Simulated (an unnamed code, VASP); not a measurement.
Bi in VASP and in the unnamed code

Contents of INCAR:

```
SYSTEM = Bi
  PREC = Accurate
  ENCUT = 520
  EDIFF = 1E-7
  ISMEAR = 0
  SIGMA = 0.15
  LREAL = .FALSE.
  LASPH = .TRUE.
  NELM = 100
  ALGO = Fast
  ISIF = 2
  LWAVE = .FALSE.
  LCHARG = .FALSE.
  GGA = PS
  IVDW = 12
  NBANDS = 14
```

The input KPOINTS:

```
Automatic mesh
0
G
  18 18 18
  0 0 0
```

File POSCAR:

```
Bi
1.0
   -1.7205580861      1.7205580861      2.6940498513
    1.7205580861     -1.7205580861      2.6940498513
    1.7205580861      1.7205580861     -2.6940498513
Bi
1
Direct
    0.0000000000      0.0000000000      0.0000000000
```

Input for the unnamed code:

```yaml
crystal:
  lattice:
    - [-1.7205580861, 1.7205580861, 2.6940498513]
    - [1.7205580861, -1.7205580861, 2.6940498513]
    - [1.7205580861, 1.7205580861, -2.6940498513]
  atoms:
    - { symbol: Bi, position: [0.0, 0.0, 0.0] }
basis:
  ecutwfc: 420
kpoints:
  mp_grid: { grid: [18, 18, 18] }
hamiltonian:
  xc: pbesol
  pseudopotentials: { kind: paw }
  dispersion: d3bj
scf:
  occupations: { method: gaussian, width: 0.15 }
output:
  forces: true
  stress: true
  eigenvalues: true
```

Alike in both runs: task single point; functional PBEsol; dispersion D3(BJ); k mesh 18 × 18 × 18; occupations gaussian, width 0.15 eV; no spin polarisation.

|  | VASP | unnamed code |
| --- | --- | --- |
| version | VASP 6.6.1 | unnamed code |
| potentials or method | VASP PAW PBE potentials, release 64 (Bi_d) | scalar-relativistic, plane waves, PAW |
| plane-wave cutoff (eV) | 520 | 420 |
| valence electrons in the cell | 15 | 15 |

|  | VASP | unnamed code | unnamed code less VASP |
| --- | --- | --- | --- |
| gap on the k mesh at the Fermi level (eV) | none | none | - |
| pressure (GPa) | -5.5 | -5.5 | +0.05 |
| traceless stress, the component that is largest in VASP (GPa) | 0.42 | 0.42 | +0.004 |

VASP's potentials were made for PBE, not for PBEsol. A gap of «none» marks a metal or a gap that the smearing closes.

Neither program's run includes spin-orbit coupling.

Time and hardware:

|  | VASP | unnamed code |
| --- | --- | --- |
| wall time | not given | 17 s |
| run on | 1 core | 1 thread |
| processor | Intel Xeon Platinum 8375C (Ice Lake) | Arm Neoverse N1 |
| launch command | `mpirun -np 1 vasp_std > vasp.out` | `dft run input.yaml --threads 1 --pin off --max-ram 2048MiB --backend cpu --events-out ev --progress --plain --runs-dir out` |

Each time is that of a single run on a shared host, so it is rough. A time includes anything else that the run computed. The unnamed code was a development build.
